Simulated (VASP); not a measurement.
# Ba (Im-3m) in VASP: notebook

The runs below take Ba through single point, relaxation of cell and atoms, with PBE+D3(BJ).

Everything below comes from runs of VASP 6.6.1. Logs are shortened: lines on timing, memory, paths and dates and some standing lists are left out, and cuts for length are marked.

## 1. The cell of the first run

It takes space group Im-3m (No. 229, cubic). The conventional cell has a = 4.918 Å, b = 4.918 Å, c = 4.918 Å, α = 90.00°, β = 90.00°, γ = 90.00°. Within 5.6 Å of Ba (site symmetry m-3m) lie 14 Ba at 4.26 to 4.92 Å.

## 2. Single point, PBE+D3(BJ)

File INCAR:

```
SYSTEM = Ba
  ALGO = Normal
  EDIFF = 1E-6
  ENCUT = 520
  GGA = PE
  ISIF = 2
  ISMEAR = 0
  IVDW = 12
  LASPH = .True.
  LCHARG = .False.
  LREAL = .False.
  LWAVE = .False.
  NBANDS = 11
  NELM = 100
  PREC = Accurate
  SIGMA = 0.1
```

File KPOINTS:

```
k-points
0
Gamma
  12 12 12
  0 0 0
```

File POSCAR:

```
Ba
1.0
   -2.4591413743      2.4591413743      2.4591413743
    2.4591413743     -2.4591413743      2.4591413743
    2.4591413743      2.4591413743     -2.4591413743
Ba
1
Direct
    0.0000000000      0.0000000000      0.0000000000
```

Potentials or basis: VASP PAW PBE potentials, release 64 (Ba_sv).

Launch:

```bash
$ cat potpaw_PBE.64/Ba_sv/POTCAR > POTCAR
$ mpirun -np 1 vasp_std > vasp.out
```

OUTCAR:

```text
SYSTEM = Ba
   EDIFF = 1E-6
   ENCUT = 520
   GGA = PE
   ISIF = 2
   ISMEAR = 0
   IVDW = 12
   LASPH = .True.
   LREAL = .False.
   NELM = 100
   PREC = Accurate
 IVDW          = 12

 ion  position               nearest neighbor table
   1  0.000  0.000  0.000-

  LATTYP: Found a body centered cubic cell.
 ALAT       =     4.9182827486

  Lattice vectors:

 A1 = (  -2.4591413743,   2.4591413743,   2.4591413743)
 A2 = (   2.4591413743,  -2.4591413743,   2.4591413743)
 A3 = (   2.4591413743,   2.4591413743,  -2.4591413743)

Analysis of symmetry for initial positions (statically):
=====================================================================
 Subroutine PRICEL returns:
 Original cell was already a primitive cell.

 Routine SETGRP: Setting up the symmetry group for a
 body centered cubic supercell.

 Subroutine GETGRP returns: Found 48 space group operations
 (whereof 48 operations were pure point group operations)
 out of a pool of 48 trial point group operations.

The static configuration has the point symmetry O_h .

Analysis of symmetry for dynamics (positions and initial velocities):
=====================================================================
 Subroutine PRICEL returns:
 Original cell was already a primitive cell.

 Routine SETGRP: Setting up the symmetry group for a
 body centered cubic supercell.

 Subroutine GETGRP returns: Found 48 space group operations
 (whereof 48 operations were pure point group operations)
 out of a pool of 48 trial point group operations.

The dynamic configuration has the point symmetry O_h .

 Subroutine INISYM returns: Found 48 space group operations
 (whereof 48 operations are pure point group operations),
 and found     1 'primitive' translations

----------------------------------------------------------------------------------------

                                     Primitive cell

  volume of cell :      59.4854

  direct lattice vectors                    reciprocal lattice vectors
    -2.459141374  2.459141374  2.459141374     0.000000000  0.203322999  0.203322999
     2.459141374 -2.459141374  2.459141374     0.203322999  0.000000000  0.203322999
     2.459141374  2.459141374 -2.459141374     0.203322999  0.203322999  0.000000000

  length of vectors
     4.259357803  4.259357803  4.259357803     0.287542143  0.287542143  0.287542143

  position of ions in fractional coordinates (direct lattice)
     0.000000000  0.000000000  0.000000000

  ion indices of the primitive-cell ions
   primitive index   ion index
                 1           1

----------------------------------------------------------------------------------------

 KPOINTS: k-points

Automatic generation of k-mesh.
 Grid dimensions read from file:
 generate k-points for:   12   12   12

 Generating k-lattice:

  Cartesian coordinates                     Fractional coordinates (reciprocal lattice)
     0.000000000  0.016943583  0.016943583     0.083333333  0.000000000  0.000000000
     0.016943583  0.000000000  0.016943583     0.000000000  0.083333333  0.000000000
     0.016943583  0.016943583  0.000000000     0.000000000  0.000000000  0.083333333

  Length of vectors
     0.023961845  0.023961845  0.023961845

  Shift w.r.t. Gamma in fractional coordinates (k-lattice)
     0.000000000  0.000000000  0.000000000

 Subroutine IBZKPT returns following result:
 ===========================================

 Found     72 irreducible k-points:

 Following reciprocal coordinates:
            Coordinates               Weight
  0.000000  0.000000  0.000000      1.000000
  0.083333  0.000000  0.000000     12.000000
  0.166667  0.000000  0.000000     12.000000
  0.250000  0.000000  0.000000     12.000000
  0.333333  0.000000  0.000000     12.000000
  0.416667  0.000000  0.000000     12.000000
[... 16 lines left out ...]
  0.333333  0.083333  0.083333     24.000000
  0.416667  0.083333  0.083333     12.000000
 [... further k-points ...]
   k-points           NKPTS =     72   k-points in BZ     NKDIM =     72   number of bands    NBANDS=     11
   number of dos      NEDOS =    301   number of ions     NIONS =      1
   total plane-waves  NPLWV =  32768
   dimension x,y,z NGX =    32 NGY =   32 NGZ =   32
   dimension x,y,z NGXF=    64 NGYF=   64 NGZF=   64
   ions per type =               1
   NGX,Y,Z   is equivalent  to a cutoff of  12.49, 12.49, 12.49 a.u.
   NGXF,Y,Z  is equivalent  to a cutoff of  24.98, 24.98, 24.98 a.u.
 SYSTEM =  Ba
   PREC   = accura    normal or accurate (medium, high low for compatibility)
   ISTART =      0    job   : 0-new  1-cont  2-samecut
   ICHARG =      2    charge: 1-file 2-atom 10-const
   ISPIN  =      1    spin polarized calculation?
   LNONCOLLINEAR =      F non collinear calculations
   LSORBIT =      F    spin-orbit coupling
   LASPH  =      T    aspherical Exc in radial PAW
   ENCUT  =  520.0 eV  38.22 Ry    6.18 a.u.   7.92  7.92  7.92*2*pi/ulx,y,z
   NELM   =    100;   NELMIN=  2; NELMDL= -5     # of ELM steps
   EDIFF  = 0.1E-05   stopping-criterion for ELM
   LREAL  =      F    real-space projection
   EDIFFG = 0.1E-04   stopping-criterion for IOM
   NSW    =      0    number of steps for IOM
   IBRION =     -1    ionic relax: 0-MD 1-quasi-New 2-CG
   NFREE  =      0    steps in history (QN), initial steepest desc. (CG)
   ISIF   =      2    stress and relaxation
   ISYM   =      2    0-nonsym 1-usesym 2-fastsym
   POTIM  = 0.5000    time-step for ionic-motion
   TEBEG  =    0.0;   TEEND  =   0.0 temperature during run
   PSTRESS=    0.0 pullay stress
   NELECT =      10.0000    total number of electrons
   NUPDOWN=      -1.0000    fix difference up-down
   EMIN   =  10.00;   EMAX   =-10.00  energy-range for DOS
   EFERMI =   0.00;   METHOD = LEGACY
   ISMEAR =     0;   SIGMA  =   0.10  broadening in eV -4-tet -1-fermi 0-gaus
   EFERMI_NEDOS =   21; number of points for ismear=-14 and -15
   IALGO  =     38    algorithm
   IMIX   =      4    mixing-type and parameters
     AMIX     =   0.40;   BMIX     =  1.00
     AMIX_MAG =   1.60;   BMIX_MAG =  1.00
  volume/ion in A,a.u.               =      59.49       401.43
  Fermi-wavevector in a.u.,A,eV,Ry     =   0.903520  1.707406 11.107106  0.816349
  Thomas-Fermi vector in A             =   2.026856
   LORBIT       =      0    0 simple, 1 ext, 2 COOP (PROOUT), +10 PAW based schemes
   GGA     = PE    functional components
   LHFCALC =     F    Hartree Fock is set to
   AEXX    =    0.0000 exact exchange contribution
   IVDW    =    12    specifies the selected vdW correction
   LEPSILON=     F    determine dielectric tensor
   LRPA    =     F    only Hartree local field effects (RPA)
 non-spin polarized calculation
 Gauss-broadening in eV      SIGMA  =   0.10
  energy-cutoff  :      520.00
  volume of cell :       59.49
 maximum number of plane-waves:      1638
   NGX = 15   NGY = 15   NGZ = 15

 number of electron      10.0000000 magnetization

 Free energy of the ion-electron system (eV)
  ---------------------------------------------------
  ext. energy  EPLUGINS =         0.00000000
  ---------------------------------------------------
  free energy    TOTEN  =        -1.90295195 eV

  energy without entropy =       -1.89659860  energy(sigma->0) =       -1.89977528

 E-fermi :   1.8402     XC(G=0):  -7.5941

 val. band max:        1.8260329015   @ k =  -0.3333   0.3333   0.3333
 cond. band min:       1.8599929771   @ k =  -0.4167  -0.4167   0.1667
 fundamental gap:      0.0339600756
 Fermi energy:         1.8402352110

 k-point     1 :       0.0000    0.0000    0.0000
  band No.  band energies     occupation
      1     -26.9493      2.00000
      2     -11.8628      2.00000
      3     -11.8628      2.00000
      4     -11.8628      2.00000
      5      -0.9345      2.00000
      6       3.7367      0.00000
      7       3.7367      0.00000
      8       3.7367      0.00000
      9       5.2149      0.00000
     10       5.2149      0.00000
     11       8.9449      0.00000

 k-point     2 :       0.0833    0.0000    0.0000
  band No.  band energies     occupation
      1     -26.9456      2.00000
      2     -11.9030      2.00000
      3     -11.8749      2.00000
      4     -11.8631      2.00000
      5      -0.7950      2.00000
      6       3.6215      0.00000
      7       3.6758      0.00000
      8       3.8786      0.00000
      9       5.0266      0.00000
     10       5.2042      0.00000
     11       9.1064      0.00000

 k-point     3 :       0.1667    0.0000    0.0000
  band No.  band energies     occupation
      1     -26.9355      2.00000
      2     -12.0101      2.00000
      3     -11.9078      2.00000
      4     -11.8639      2.00000
      5      -0.4073      2.00000
      6       3.3447      0.00000
      7       3.4123      0.00000
      8       4.2972      0.00000
      9       4.8574      0.00000
     10       5.2042      0.00000
     11       9.4412      0.00000

 k-point     4 :       0.2500    0.0000    0.0000
  band No.  band energies     occupation
      1     -26.9216      2.00000
      2     -12.1507      2.00000
      3     -11.9520      2.00000
      4     -11.8651      2.00000
      5       0.1297      2.00000
      6       3.0286      0.00000
      7       3.0414      0.00000
      8       4.9639      0.00000
      9       4.9695      0.00000
     10       5.2730      0.00000
     11       9.3512      0.00000

 k-point     5 :       0.3333    0.0000    0.0000
  band No.  band energies     occupation
      1     -26.9076      2.00000
      2     -12.2854      2.00000
      3     -11.9956      2.00000
      4     -11.8663      2.00000
      5       0.6222      2.00000
      6       2.7602      0.00000
      7       2.8837      0.00000
      8       5.1641      0.00000
      9       5.4422      0.00000
     10       5.8488      0.00000
     11       8.6518      0.00000
[... 211 lines left out ...]
 k-point    21 :       0.1667    0.0833    0.0833
  band No.  band energies     occupation
      1     -26.9174      2.00000
      2     -12.1903      2.00000
      3     -11.9411      2.00000
      4     -11.8957      2.00000
      5       0.3627      2.00000
      6       2.8278      0.00000
      7       2.8505      0.00000
      8       5.0994      0.00000
      9       5.3281      0.00000
     10       5.4630      0.00000
     11       9.6820      0.00000

 k-point    22 :       0.2500    0.0833    0.0833
  band No.  band energies     occupation
      1     -26.9050      2.00000
      2     -12.2885      2.00000
      3     -12.0005      2.00000
      4     -11.8999      2.00000
      5       0.8857      2.00000
      6       2.6258      0.00000
      7       2.6801      0.00000
      8       5.2566      0.00000
      9       5.5429      0.00000
     10       6.3136      0.00000
     11       8.9970      0.00000

 k-point    23 :       0.3333    0.0833    0.0833
  band No.  band energies     occupation
      1     -26.8959      2.00000
      2     -12.3550      2.00000
      3     -12.0471      2.00000
      4     -11.9031      2.00000
      5       1.1561      2.00000
      6       2.4882      0.00000
      7       2.8792      0.00000
      8       5.3602      0.00000
      9       5.7447      0.00000
     10       7.1286      0.00000
     11       8.3613      0.00000

 k-point    24 :       0.4167    0.0833    0.0833
  band No.  band energies     occupation
      1     -26.8926      2.00000
      2     -12.3784      2.00000
      3     -12.0646      2.00000
      4     -11.9043      2.00000
      5       1.2048      2.00000
      6       2.4419      0.00000
      7       3.0832      0.00000
      8       5.3460      0.00000
      9       5.8435      0.00000
     10       7.6582      0.00000
     11       7.9024      0.00000

 [... further k-points ...]

------------------------ aborting loop because EDIFF is reached ----------------------------------------

 Edisp (eV)   -0.21055

 E8    (eV) :    -0.1211

  FORCE on cell =-STRESS in cart. coord.  units (eV):
  Direction    XX          YY          ZZ          XY          YZ          ZX
  --------------------------------------------------------------------------------------
  -------------------------------------------------------------------------------------
  Total       0.03130     0.03130     0.03130     0.00000     0.00000    -0.00000
  in kB       0.84297     0.84297     0.84297     0.00000     0.00000    -0.00000
  external pressure =        0.84 kB  Pullay stress =        0.00 kB

 VOLUME and BASIS-vectors are now :
 -----------------------------------------------------------------------------
  energy-cutoff  :      520.00
  volume of cell :       59.49
      direct lattice vectors                 reciprocal lattice vectors
    -2.459141374  2.459141374  2.459141374     0.000000000  0.203322999  0.203322999
     2.459141374 -2.459141374  2.459141374     0.203322999  0.000000000  0.203322999
     2.459141374  2.459141374 -2.459141374     0.203322999  0.203322999  0.000000000

 POSITION                                       TOTAL-FORCE (eV/Angst)
 -----------------------------------------------------------------------------------
      0.00000      0.00000      0.00000         0.000000      0.000000      0.000000
 -----------------------------------------------------------------------------------
    total drift:                                0.000000      0.000000     -0.000000

  FREE ENERGIE OF THE ION-ELECTRON SYSTEM (eV)
  ---------------------------------------------------
  free  energy   TOTEN  =        -2.1135055436 eV

  energy  without entropy=       -2.1071521925  energy(sigma->0) =       -2.11032887
```

Run time: 27 s. Hardware: 1 thread of AMD EPYC 7R43 (Zen 3), shared host; peak memory 0.17 GiB.

What came out:

* Free energy: -2.1135 eV
* Pressure: 0.1 GPa
* Band gap on the k mesh: zero (bands 5 and 6 overlap by 1.20 eV)
* Dispersion energy per atom: -0.211 eV

Levels at points of the mesh, in eV from the Fermi level:
```tsv
k point	band 1	band 2	band 3	band 4	band 5	band 6	band 7	band 8	band 9	band 10
(0.00, 0.00, 0.00)	-28.79	-13.70	-13.70	-13.70	-2.77	1.90	1.90	1.90	3.37	3.37
(0.50, 0.00, 0.00)	-28.73	-14.26	-13.88	-13.71	-0.93	0.68	1.43	3.37	3.98	5.53
(0.50, 0.50, 0.50)	-28.69	-14.08	-14.08	-14.08	-0.63	-0.63	4.65	4.65	4.65	5.00
```

Caveat: spin-orbit coupling is left out, which moves the levels of the heavy elements.

## 3. Relaxation of cell and atoms, PBE+D3(BJ)

This run uses another cell than the first one, of 60.64 Å³/atom.

File INCAR:

```
SYSTEM = Ba
PREC = Accurate
ENCUT = 600
EDIFF = 1E-6
ISMEAR = 0
SIGMA = 0.1
LREAL = .False.
LASPH = .True.
NELM = 80
ALGO = Normal
ISIF = 3
LWAVE = .False.
LCHARG = .False.
GGA = PE
IVDW = 12
IBRION = 2
NSW = 100
EDIFFG = -0.005
```

File KPOINTS:

```
regular mesh
0
Gamma
  12 12 12
  0 0 0
```

File POSCAR:

```
Ba
1.0
   -2.4750000000      2.4750000000      2.4750000000
    2.4750000000     -2.4750000000      2.4750000000
    2.4750000000      2.4750000000     -2.4750000000
Ba
1
Direct
    0.0000000000      0.0000000000      0.0000000000
```

Potentials or basis: VASP PAW PBE potentials, release 64 (Ba_sv).

Launch:

```bash
$ cat potpaw_PBE.64/Ba_sv/POTCAR > POTCAR
$ mpirun -np 1 vasp_std > vasp.out
```

OUTCAR:

```text
SYSTEM = Ba
   PREC = Accurate
   ENCUT = 600
   EDIFF = 1E-6
   ISMEAR = 0
   LREAL = .False.
   LASPH = .True.
   NELM = 80
   ISIF = 3
   GGA = PE
   IVDW = 12
   IBRION = 2
   NSW = 100
   EDIFFG = -0.005
 IVDW          = 12

 ion  position               nearest neighbor table
   1  0.000  0.000  0.000-

  LATTYP: Found a body centered cubic cell.
 ALAT       =     4.9500000000

  Lattice vectors:

 A1 = (  -2.4750000000,   2.4750000000,   2.4750000000)
 A2 = (   2.4750000000,  -2.4750000000,   2.4750000000)
 A3 = (   2.4750000000,   2.4750000000,  -2.4750000000)

Analysis of symmetry for initial positions (statically):
=====================================================================
 Subroutine PRICEL returns:
 Original cell was already a primitive cell.

 Routine SETGRP: Setting up the symmetry group for a
 body centered cubic supercell.

 Subroutine GETGRP returns: Found 48 space group operations
 (whereof 48 operations were pure point group operations)
 out of a pool of 48 trial point group operations.

The static configuration has the point symmetry O_h .

Analysis of symmetry for dynamics (positions and initial velocities):
=====================================================================
 Subroutine PRICEL returns:
 Original cell was already a primitive cell.

[... 148 lines left out ...]

 number of electron       9.9999999 magnetization

 Free energy of the ion-electron system (eV)
  ---------------------------------------------------
  ext. energy  EPLUGINS =         0.00000000
  ---------------------------------------------------
  free energy    TOTEN  =        -1.90695638 eV

  energy without entropy =       -1.90056408  energy(sigma->0) =       -1.90376023

------------------------ aborting loop because EDIFF is reached ----------------------------------------

 Edisp (eV)   -0.20656

 E8    (eV) :    -0.1189
[... 147 lines left out ...]
--------------------------------------- Ionic step        5  -------------------------------------------

 number of electron       9.9999999 magnetization

 Free energy of the ion-electron system (eV)
  ---------------------------------------------------
  ext. energy  EPLUGINS =         0.00000000
  ---------------------------------------------------
  free energy    TOTEN  =        -1.90481503 eV

  energy without entropy =       -1.89843692  energy(sigma->0) =       -1.90162598

 E-fermi :   1.8127     XC(G=0):  -7.5683

 val. band max:        1.8066525425   @ k =  -0.3333   0.3333   0.3333
 cond. band min:       1.8339796780   @ k =  -0.4167  -0.4167   0.1667
 fundamental gap:      0.0273271355
 Fermi energy:         1.8127142367

 k-point     1 :       0.0000    0.0000    0.0000
  band No.  band energies     occupation
      1     -26.9891      2.00000
      2     -11.9085      2.00000
      3     -11.9085      2.00000
      4     -11.9085      2.00000
      5      -0.9585      2.00000
      6       3.7003      0.00000
      7       3.7003      0.00000
      8       3.7003      0.00000
      9       5.1676      0.00000
[... 265 lines left out ...]
 k-point    24 :       0.4167    0.0833    0.0833
  band No.  band energies     occupation
      1     -26.9343      2.00000
      2     -12.4114      2.00000
      3     -12.1055      2.00000
      4     -11.9488      2.00000
      5       1.1801      2.00000
      6       2.4150      0.00000
      7       3.0330      0.00000
      8       5.2940      0.00000
      9       5.7884      0.00000

 [... further k-points ...]

------------------------ aborting loop because EDIFF is reached ----------------------------------------

 Edisp (eV)   -0.20891

 E8    (eV) :    -0.1202
[... 24 lines left out ...]
  FREE ENERGIE OF THE ION-ELECTRON SYSTEM (eV)
  ---------------------------------------------------
  free  energy   TOTEN  =        -2.1137248171 eV

  energy  without entropy=       -2.1073467128  energy(sigma->0) =       -2.11053576

 reached required accuracy - stopping structural energy minimisation
```

It took 2.3 min on 1 thread of AMD EPYC 7R43 (Zen 3), shared host; peak memory 0.21 GiB.

Results:

```
Free energy                           : -2.1137 eV
Relaxed volume                        : 59.96 Å³/atom
Relaxed cell                          : a = 4.271 Å, b = 4.271 Å, c = 4.271 Å, α = 109.47°, β = 109.47°, γ = 109.47°
Space group after relaxing (to 0.1 Å) : Im-3m (No. 229)
Energy gained by relaxing             : 0.2 meV/atom
Ionic steps                           : 5
Pressure after relaxing               : 0.0 GPa
Band gap on the k mesh                : zero (bands 5 and 6 overlap by 1.18 eV)
Dispersion energy per atom            : -0.209 eV
```

The path:
| step | energy change (eV) | largest force (eV/Å) | pressure (GPa) | volume (Å³) |
| --- | --- | --- | --- | --- |
| 1 | 0.0000 | 0.0000 | -0.09 | 60.64 |
| 2 | -0.0001 | 0.0000 | -0.06 | 60.35 |
| 3 | -0.0002 | 0.0000 | -0.03 | 60.13 |
| 4 | -0.0002 | 0.0000 | 0.04 | 59.69 |
| 5 | -0.0002 | 0.0000 | 0.01 | 59.96 |

Final structure:
```
Ba
1.0
    -2.46562    2.46562    2.46562
     2.46562   -2.46562    2.46562
     2.46562    2.46562   -2.46562
Ba
1
Direct
  0.00000 0.00000 0.00000
```

Caveat: spin-orbit coupling is left out, which moves the levels of the heavy elements.

The gap in the log of VASP goes by the Fermi energy; the results here count the filled bands.